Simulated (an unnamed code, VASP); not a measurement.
**One calculation of BaS, two programs**

The input POSCAR:

```
BaS
1.0
    5.3818559345      0.0000000000      0.0000000000
   -2.6909279672      4.6608239588      0.0000000000
    0.0000000000      0.0000000000      6.3833231674
Ba S
2 2
Direct
    0.3333333333      0.6666666667     -0.0625000000
    0.6666666667      0.3333333333      0.4375000000
    0.3333333333      0.6666666667      0.4375000000
    0.6666666667      0.3333333333      0.9375000000
```

File INCAR.step1:

```
PREC = Accurate
ENCUT = 520
ISMEAR = 0
SIGMA = 0.01
LREAL = False
LASPH = True
NELM = 60
NBANDS = 24
GGA = PE
ALGO = Normal
EDIFF = 1E-4
LWAVE = True
LCHARG = False
```

INCAR.step2

```
PREC = Accurate
ENCUT = 520
EDIFF = 1E-6
ISMEAR = 0
SIGMA = 0.01
LREAL = False
LASPH = True
NELM = 60
ALGO = Normal
ISIF = 2
LWAVE = False
LCHARG = False
METAGGA = R2SCAN
LMIXTAU = True
NBANDS = 24
ISTART = 1
```

Contents of KPOINTS:

```
regular mesh
0
Gamma
  6 6 4
```

Input for the unnamed code:

```yaml
crystal:
  lattice:
    - [5.3818559345, 0.0, 0.0]
    - [-2.6909279672, 4.6608239588, 0.0]
    - [0.0, 0.0, 6.3833231674]
  atoms:
    - { symbol: Ba, position: [0.3333333333, 0.6666666667, -0.0625] }
    - { symbol: Ba, position: [0.6666666667, 0.3333333333, 0.4375] }
    - { symbol: S, position: [0.3333333333, 0.6666666667, 0.4375] }
    - { symbol: S, position: [0.6666666667, 0.3333333333, 0.9375] }
kpoints:
  mp_grid: { grid: [6, 6, 4] }
  band_path:
    path:
      - [0.0, 0.0, 0.0]
      - [0.5, 0.0, 0.0]
      - [0.3333333333, 0.3333333333, 0.0]
      - [0.0, 0.0, 0.5]
      - [0.5, 0.0, 0.5]
      - [0.3333333333, 0.3333333333, 0.5]
    npoints: 1
hamiltonian:
  xc: r2scan
scf:
  occupations: { method: fixed }
  n_extra_bands: 5
output:
  forces: true
  stress: true
  eigenvalues: true
```

Alike in both runs: task single point; functional r2SCAN; k mesh 6 × 6 × 4; no spin polarisation.

|  | VASP | unnamed code |
| --- | --- | --- |
| version | VASP 6.6.1 | unnamed code |
| potentials or method | VASP PAW PBE potentials, release 64 (Ba_sv, S) | plane waves, PAW |
| plane-wave cutoff (eV) | 520 | 500 |
| occupations | gaussian, width 0.01 eV | fixed |
| valence electrons in the cell | 32 | 32 |

|  | VASP | unnamed code | unnamed code less VASP |
| --- | --- | --- | --- |
| gap on the k mesh at the Fermi level (eV) | 2.82 | 2.90 | +0.082 |
| pressure (GPa) | 0.4 | 0.0 | -0.45 |
| traceless stress, the component that is largest in VASP (GPa) | 0.06 | -0.02 | -0.078 |

VASP's potentials were made for PBE, not for r2SCAN.

Spin-orbit coupling is off throughout.

Run times:

|  | unnamed code | VASP |
| --- | --- | --- |
| wall time | 6.5 s | not given |
| run on | 2 threads | 1 core |
| processor | Arm Neoverse V1 | Intel Xeon 8259CL |
| launch command | `dft run input.yaml --threads 2 --pin off --max-ram 2764MiB --backend cpu --events-out ev --progress --plain --runs-dir out` | `mpirun -np 1 vasp_std > vasp.out` |

Each run was timed once on a shared host, so it is rough. A time includes anything else that the run computed. The unnamed code was a development build.
